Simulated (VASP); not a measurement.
# Zn4Se7 (P1) in VASP: single point with PBE

Aim: the single point of Zn4Se7 with PBE.

Everything below comes from runs of VASP 6.6.1. Logs are shortened: lines on timing, memory, paths and dates and some standing lists are left out, and cuts for length are marked.

**1. The cell of the first run**

The typed cell holds 22 atoms: a = 9.450 Å, b = 8.803 Å, c = 9.542 Å, α = 65.50°, β = 58.22°, γ = 62.01°.

**2. Single point, PBE**

File INCAR:

```
  PREC = Accurate
  ENCUT = 500
  EDIFF = 1E-6
  ISMEAR = 0
  SIGMA = 0.1
  LREAL = False
  LASPH = True
  NELM = 120
  ALGO = Normal
  ISIF = 2
  LWAVE = False
  LCHARG = False
  GGA = PE
  ISYM = 0
  NBANDS = 107
  GGA_COMPAT = False
```

File KPOINTS:

```
Automatic mesh
0
Gamma
  2 2 2
  0.5 0.5 0.5
```

File POSCAR:

```
Zn4Se7
1.0
   -6.9833987227      6.3652408250      0.1125016440
    0.1329742693      6.3857134502     -6.0580034025
   -7.1992840531     -0.3283869744     -6.2534161076
Zn Se
8 14
Direct
    1.1104597665      0.6213621324      0.4793183492
    0.5946866896      1.0003824707     -0.0218530241
    0.4701668790      0.4027751890      1.0907057464
    0.9320051158      0.0843897737      0.4529617197
   -0.0105012594      0.6072768549      0.9026017832
    0.4716426327     -0.0390016653      0.4423037153
    0.4361817358      0.4737149528      0.6545697646
    1.0185387274     -0.1290697894      1.1006424434
    0.0865108031      0.8734513670      0.8088047055
    0.5617153460      0.2351526981      0.3395545686
    0.8089350852      0.5346392333      0.2083864038
    0.7228332110      0.4216285131      0.8114124862
    0.8130346840      0.8397698130      0.5656459149
    0.3141933756      0.2278649255      0.0976880260
    0.4044660627      0.7400472647      0.7123675861
    0.8783910855      0.1692578822      0.1927573783
    0.1918074160      0.4117850187      0.7053898442
    0.7222624194      0.8449737197      0.1980264010
    0.6886688262      0.2328609391      0.7072010286
    0.2635971539      0.6896710377      0.1814372461
    0.7073060070      0.7367665023      0.8676414822
    0.1872361287      0.1440002616      0.4019288369
```

Potentials or basis: VASP PAW PBE potentials, release 64 (Zn, Se).

Started as:

```console
$ cat potpaw_PBE.64/Zn/POTCAR potpaw_PBE.64/Se/POTCAR > POTCAR
$ mpirun -np 1 vasp_std > vasp.out
```

OUTCAR:

```text
PREC = Accurate
   ENCUT = 500
   EDIFF = 1E-6
   ISMEAR = 0
   LREAL = False
   LASPH = True
   NELM = 120
   ISIF = 2
   GGA = PE
   ISYM = 0

 ion  position               nearest neighbor table
   1  0.110  0.621  0.479-  20 2.37  17 2.40  13 2.47
   2  0.595  0.000  0.978-  14 2.46  21 2.48  18 2.54  19 2.56
   3  0.470  0.403  0.091-  12 2.48  20 2.52  14 2.55  10 2.57
   4  0.932  0.084  0.453-  22 2.46  13 2.48  16 2.53  19 2.61
   5  0.989  0.607  0.903-  17 2.44  11 2.46  21 2.51   9 2.56
   6  0.472  0.961  0.442-  18 2.44  15 2.47  22 2.55  10 2.57
   7  0.436  0.474  0.655-  17 2.38  19 2.46  15 2.48
   8  0.019  0.871  0.101-  20 2.43   9 2.50  18 2.54  16 2.62
   9  0.087  0.873  0.809-  15 2.43   8 2.50   5 2.56
  10  0.562  0.235  0.340-  16 2.43   6 2.57   3 2.57
  11  0.809  0.535  0.208-  18 2.43   5 2.46
  12  0.723  0.422  0.811-  19 2.46   3 2.48
  13  0.813  0.840  0.566-  21 2.40   1 2.47   4 2.48
  14  0.314  0.228  0.098-  22 2.41   2 2.46   3 2.55
  15  0.404  0.740  0.712-   9 2.43   6 2.47   7 2.48
  16  0.878  0.169  0.193-  10 2.43   4 2.53   8 2.62
  17  0.192  0.412  0.705-   7 2.38   1 2.40   5 2.44
  18  0.722  0.845  0.198-  11 2.43   6 2.44   8 2.54   2 2.54
  19  0.689  0.233  0.707-  12 2.46   7 2.46   2 2.56   4 2.61
  20  0.264  0.690  0.181-   1 2.37   8 2.43   3 2.52
  21  0.707  0.737  0.868-  13 2.40   2 2.48   5 2.51
  22  0.187  0.144  0.402-  14 2.41   4 2.46   6 2.55

IMPORTANT INFORMATION: All symmetrisations will be switched off!
NOSYMM: (Re-)initialisation of all symmetry stuff for point group C_1.

----------------------------------------------------------------------------------------

                                     Primitive cell

  volume of cell :     580.8264

  direct lattice vectors                    reciprocal lattice vectors
    -6.983398723  6.365240825  0.112501644    -0.072176284  0.076519988  0.079075084
     0.132974269  6.385713450 -6.058003402     0.068467194  0.076580589 -0.082844775
    -7.199284053 -0.328386974 -6.253416108    -0.067626149 -0.072810898 -0.078234038

  length of vectors
     9.449698678  8.803091710  9.541632035     0.131596328  0.131968178  0.126472478

  position of ions in fractional coordinates (direct lattice)
     0.110459767  0.621362132  0.479318349
     0.594686690  0.000382471  0.978146976
     0.470166879  0.402775189  0.090705746
     0.932005116  0.084389774  0.452961720
     0.989498741  0.607276855  0.902601783
     0.471642633  0.960998335  0.442303715
[... 14 lines left out ...]
     0.707306007  0.736766502  0.867641482
     0.187236129  0.144000262  0.401928837

  ion indices of the primitive-cell ions
   primitive index   ion index
                 1           1
                 2           2
                 3           3
                 4           4
                 5           5
                 6           6
[... 14 lines left out ...]
                21          21
                22          22

----------------------------------------------------------------------------------------

 KPOINTS: Automatic mesh

Automatic generation of k-mesh.
 Grid dimensions read from file:
 generate k-points for:    2    2    2

 Generating k-lattice:

  Cartesian coordinates                     Fractional coordinates (reciprocal lattice)
    -0.036088142  0.038259994  0.039537542     0.500000000  0.000000000  0.000000000
     0.034233597  0.038290295 -0.041422387     0.000000000  0.500000000  0.000000000
    -0.033813074 -0.036405449 -0.039117019     0.000000000  0.000000000  0.500000000

  Length of vectors
     0.065798164  0.065984089  0.063236239

  Shift w.r.t. Gamma in fractional coordinates (k-lattice)
     0.500000000  0.500000000  0.500000000

 Subroutine IBZKPT returns following result:
 ===========================================

 Found      4 irreducible k-points:

 Following reciprocal coordinates:
            Coordinates               Weight
  0.250000  0.250000  0.250000      2.000000
 -0.250000  0.250000  0.250000      2.000000
  0.250000 -0.250000  0.250000      2.000000
 -0.250000 -0.250000  0.250000      2.000000
   k-points           NKPTS =      4   k-points in BZ     NKDIM =      4   number of bands    NBANDS=    107
   number of dos      NEDOS =    301   number of ions     NIONS =     22
   total plane-waves  NPLWV = 313600
   dimension x,y,z NGX =    70 NGY =   64 NGZ =   70
   dimension x,y,z NGXF=   140 NGYF=  128 NGZF=  140
   ions per type =               8  14
   NGX,Y,Z   is equivalent  to a cutoff of  12.31, 12.09, 12.20 a.u.
   NGXF,Y,Z  is equivalent  to a cutoff of  24.63, 24.17, 24.39 a.u.
 SYSTEM =  unknown system
   PREC   = accura    normal or accurate (medium, high low for compatibility)
   ISTART =      0    job   : 0-new  1-cont  2-samecut
   ICHARG =      2    charge: 1-file 2-atom 10-const
   ISPIN  =      1    spin polarized calculation?
   LNONCOLLINEAR =      F non collinear calculations
   LSORBIT =      F    spin-orbit coupling
   LASPH  =      T    aspherical Exc in radial PAW
   ENCUT  =  500.0 eV  36.75 Ry    6.06 a.u.  17.23 16.05 17.40*2*pi/ulx,y,z
   NELM   =    120;   NELMIN=  2; NELMDL= -5     # of ELM steps
   EDIFF  = 0.1E-05   stopping-criterion for ELM
   LREAL  =      F    real-space projection
   EDIFFG = 0.1E-04   stopping-criterion for IOM
   NSW    =      0    number of steps for IOM
   IBRION =     -1    ionic relax: 0-MD 1-quasi-New 2-CG
   NFREE  =      0    steps in history (QN), initial steepest desc. (CG)
   ISIF   =      2    stress and relaxation
   ISYM   =      0    0-nonsym 1-usesym 2-fastsym
   POTIM  = 0.5000    time-step for ionic-motion
   TEBEG  =    0.0;   TEEND  =   0.0 temperature during run
   PSTRESS=    0.0 pullay stress
   NELECT =     180.0000    total number of electrons
   NUPDOWN=      -1.0000    fix difference up-down
   EMIN   =  10.00;   EMAX   =-10.00  energy-range for DOS
   EFERMI =   0.00;   METHOD = LEGACY
   ISMEAR =     0;   SIGMA  =   0.10  broadening in eV -4-tet -1-fermi 0-gaus
   EFERMI_NEDOS =   21; number of points for ismear=-14 and -15
   IALGO  =     38    algorithm
   IMIX   =      4    mixing-type and parameters
     AMIX     =   0.40;   BMIX     =  1.00
     AMIX_MAG =   1.60;   BMIX_MAG =  1.00
  volume/ion in A,a.u.               =      26.40       178.16
  Fermi-wavevector in a.u.,A,eV,Ry     =   1.107857  2.093545 16.699059  1.227346
  Thomas-Fermi vector in A             =   2.244376
   LORBIT       =      0    0 simple, 1 ext, 2 COOP (PROOUT), +10 PAW based schemes
   GGA     = PE    functional components
   LHFCALC =     F    Hartree Fock is set to
   AEXX    =    0.0000 exact exchange contribution
   IVDW    =     0    specifies the selected vdW correction
   LEPSILON=     F    determine dielectric tensor
   LRPA    =     F    only Hartree local field effects (RPA)
 non-spin polarized calculation
 Gauss-broadening in eV      SIGMA  =   0.10
  energy-cutoff  :      500.00
  volume of cell :      580.83
 maximum number of plane-waves:     14753
 NGX is ok and might be reduce to    70

 number of electron     180.0000005 magnetization

 Free energy of the ion-electron system (eV)
  ---------------------------------------------------
  ext. energy  EPLUGINS =         0.00000000
  ---------------------------------------------------
  free energy    TOTEN  =       -65.56729267 eV

  energy without entropy =      -65.56729267  energy(sigma->0) =      -65.56729267

 E-fermi :   1.8137     XC(G=0):  -8.6755

 val. band max:        1.3334985952   @ k =  -0.2500   0.2500   0.2500
 cond. band min:       2.5954795352   @ k =  -0.2500   0.2500   0.2500
 fundamental gap:      1.2619809400
 Fermi energy:         1.8137492891

 k-point     1 :       0.2500    0.2500    0.2500
  band No.  band energies     occupation
      1     -12.9624      2.00000
      2     -12.6333      2.00000
      3     -12.5451      2.00000
      4     -12.5010      2.00000
      5     -12.3062      2.00000
      6     -12.2337      2.00000
[... 94 lines left out ...]
    101       4.8534      0.00000
    102       5.1086      0.00000

 k-point     2 :      -0.2500    0.2500    0.2500
  band No.  band energies     occupation
      1     -12.8787      2.00000
      2     -12.6696      2.00000
      3     -12.6137      2.00000
      4     -12.4459      2.00000
      5     -12.3205      2.00000
      6     -12.2909      2.00000
[... 94 lines left out ...]
    101       4.8171      0.00000
    102       4.9212      0.00000

 k-point     3 :       0.2500   -0.2500    0.2500
  band No.  band energies     occupation
      1     -12.8730      2.00000
      2     -12.6828      2.00000
      3     -12.6319      2.00000
      4     -12.5133      2.00000
      5     -12.2773      2.00000
      6     -12.2237      2.00000
[... 94 lines left out ...]
    101       4.8960      0.00000
    102       5.1240      0.00000

 k-point     4 :      -0.2500   -0.2500    0.2500
  band No.  band energies     occupation
      1     -12.8436      2.00000
      2     -12.7298      2.00000
      3     -12.6006      2.00000
      4     -12.4987      2.00000
      5     -12.3246      2.00000
      6     -12.2136      2.00000
[... 94 lines left out ...]
    101       4.7966      0.00000
    102       4.9705      0.00000
 [bands above 102 left out]

------------------------ aborting loop because EDIFF is reached ----------------------------------------

  FORCE on cell =-STRESS in cart. coord.  units (eV):
  Direction    XX          YY          ZZ          XY          YZ          ZX
  --------------------------------------------------------------------------------------
  -------------------------------------------------------------------------------------
  Total        1.3405616      0.6801750      0.5300335      0.1489876      0.1286399      0.0653220
  in kB        3.6978645      1.8762247      1.4620679      0.4109740      0.3548460      0.1801871
  external PRESSURE =       2.3453857 kB  Pullay stress =       0.0000000 kB

 VOLUME and BASIS-vectors are now :
 -----------------------------------------------------------------------------
  energy-cutoff  :      500.00
  volume of cell :      580.83
      direct lattice vectors                 reciprocal lattice vectors
    -6.983398723  6.365240825  0.112501644    -0.072176284  0.076519988  0.079075084
     0.132974269  6.385713450 -6.058003402     0.068467194  0.076580589 -0.082844775
    -7.199284053 -0.328386974 -6.253416108    -0.067626149 -0.072810898 -0.078234038

 POSITION                                       TOTAL-FORCE (eV/Angst)
 -----------------------------------------------------------------------------------
     -4.13951      4.51354     -6.74916        -0.005274     -0.003898     -0.004374
    -11.19484      3.46656     -6.05217        -0.007449     -0.000039      0.001815
     -3.88282      5.53495     -2.95434         0.009233     -0.001765      0.000167
     -9.75834      6.32258     -3.23894         0.000204      0.008379     -0.005697
    -13.32740      9.87989     -9.21191        -0.003399      0.008277     -0.002156
     -6.35015      8.99353     -8.53458        -0.002116     -0.004301     -0.014639
[... 14 lines left out ...]
    -11.08783      8.92203     -9.80948        -0.004124     -0.022266      0.017060
     -4.18200      1.97936     -3.36472        -0.007030      0.001058     -0.008613
 -----------------------------------------------------------------------------------
    total drift:                                0.002206      0.001523      0.000157

  FREE ENERGIE OF THE ION-ELECTRON SYSTEM (eV)
  ---------------------------------------------------
  free  energy   TOTEN  =       -65.5672926703 eV

  energy  without entropy=      -65.5672926703  energy(sigma->0) =      -65.56729267
```

Wall time 13 min (1 thread of Oxide Virtual Turin-like, shared host); peak memory 0.68 GiB.

What came out:

```yaml
Free_energy: -65.5673 eV
Pressure: 0.2 GPa
Largest_force: 0.048 eV/Å
Band_gap_on_the_k_mesh: 1.26 eV
```

Forces on the atoms (eV/Å):
```
Zn  -0.005 -0.004 -0.004
Zn  -0.007  0.000  0.002
Zn   0.009 -0.002  0.000
Zn   0.000  0.008 -0.006
Zn  -0.003  0.008 -0.002
Zn  -0.002 -0.004 -0.015
Zn   0.003  0.003  0.015
Zn   0.005  0.000 -0.010
Se   0.039  0.003 -0.010
Se  -0.018  0.002 -0.015
Se  -0.025 -0.040 -0.008
Se  -0.020  0.039 -0.001
Se   0.040 -0.007  0.004
Se   0.035 -0.008 -0.007
Se  -0.021  0.009 -0.013
Se   0.005  0.024  0.007
Se  -0.006 -0.035  0.014
Se  -0.003  0.003  0.024
Se  -0.009  0.003  0.003
Se  -0.006  0.017  0.013
Se  -0.004 -0.022  0.017
Se  -0.007  0.001 -0.009
```

Caveat: a shifted mesh leaves out Γ, where band edges can lie. A k mesh can miss the band edges.
